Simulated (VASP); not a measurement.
Write the native input for VASP 6.6.1 that does the following.

```
Task                   : relaxation of cell and atoms
Functional             : PBE
Potentials or basis    : VASP PAW PBE potentials, release 64 (Ho_3, B, N), 4f in core
Cutoff                 : 600 eV
k mesh                 : 6 × 6 × 4
Occupations            : gaussian, width 0.1 eV
Spin                   : no spin polarisation
Dipole correction      : no
Further INCAR settings : ALGO = Normal; EDIFF = 1e-07; IBRION = 2; EDIFFG = -0.04; NSW = 90; ISIF = 3
```

The structure of Ho2BN3 lies in POSCAR:

```
Ho2BN3
1.0
    5.3671909600      0.0000000000      0.0000000000
   -2.6835954800      4.6481237200      0.0000000000
    0.0000000000      0.0000000000      4.2388377800
Ho B N
2 1 3
Direct
    0.3333333300      0.6666666700      0.0000000000
    0.6666666700      0.3333333300      0.0000000000
    0.0000000000      0.0000000000      0.0000000000
    0.5000000000      0.0000000000      0.0000000000
    0.0000000000      0.5000000000      0.0000000000
    0.5000000000      0.5000000000      0.0000000000
```

The cell was generated, and may not be a known phase.

These files were run (other wordings do the same):

INCAR

```
  ALGO = Normal
  EDIFF = 1E-7
  EDIFFG = -0.04
  ENCUT = 600
  GGA = PE
  GGA_COMPAT = False
  IBRION = 2
  ISIF = 3
  ISMEAR = 0
  LASPH = True
  LCHARG = False
  LMAXMIX = 6
  LREAL = False
  LWAVE = False
  NELM = 200
  NELMIN = 4
  NSW = 90
  PREC = Accurate
  SIGMA = 0.1
```

KPOINTS

```
k-points
0
Gamma
  6 6 4
```

Potentials or basis: VASP PAW PBE potentials, release 64 (Ho_3, B, N), 4f in core.

Command:

```console
$ cat potpaw_PBE.64/Ho_3/POTCAR potpaw_PBE.64/B/POTCAR potpaw_PBE.64/N/POTCAR > POTCAR
$ mpirun -np 1 vasp_std > vasp.out
```

It gave:

```json
{
 "Relaxed volume": "33.70 Å³/atom",
 "Relaxed cell": "a = 7.124 Å, b = 7.124 Å, c = 4.601 Å, α = 90.00°, β = 90.00°, γ = 120.00°",
 "Space group after relaxing (to 0.1 Å)": "P6/mmm (No. 191)",
 "Pressure after relaxing": "0.1 GPa",
 "Band gap on the k mesh": "zero (bands 18 and 19 overlap by 0.50 eV)"
}
```

Caveat: the k points lie up to 0.34 Å⁻¹ apart in the final cell; the volume moved by over 15 % at a fixed basis, so the end points are rough; spin-orbit coupling is left out, which moves the levels of the heavy elements; the 4f electrons are frozen in the core, so they carry no moment and show no levels; the run has no spin polarisation.

It took 19 min on 1 thread of Intel(R) Xeon(R) Platinum 8259CL CPU @ 2.50GHz (Skylake/Cascade Lake), with other jobs on the host, peak memory 0.33 GiB.
